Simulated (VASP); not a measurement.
Runs of VASP 6.6.1 on Cr3O. The structure is that of space group Pm-3m (No. 221), or close to it. The cells are those of the table. 

```csv
task,cell,k mesh,cutoff (eV),gap on the mesh (eV),pressure (GPa),relaxed volume (Å³/atom)
single point,"a = 3.505 Å, 4 atoms",6 × 6 × 6,520,none,-0.3,-
single point,"a = 3.504 Å, 4 atoms",14 × 14 × 14,520,none,-0.3,-
relaxation of cell and atoms,"relaxed from a = 3.594 Å, 4 atoms",6 × 6 × 6,600,none,-0.2,(a)
relaxation of cell and atoms,"relaxed from a = 3.505 Å, 4 atoms",14 × 14 × 14,600,none,0.0,10.74
```

Alike in all rows: level PBE; potentials or basis VASP PAW PBE potentials, release 64 (Cr_pv, O); no spin polarisation; smearing gaussian 0.1 eV.

**Question.** Estimate the missing entries.

**Answer.** (a) 10.75.

Caveats: the run has no spin polarisation.

A gap of «none» marks levels without a gap at the run's occupations.

Time and hardware: 4 timed runs behind this (inputs of 4 atoms) took 15 s to 2.5 min of wall time each, on one MPI rank of Intel Xeon 6975P-C (Granite Rapids). The hosts were shared with other jobs, which can slow a run.
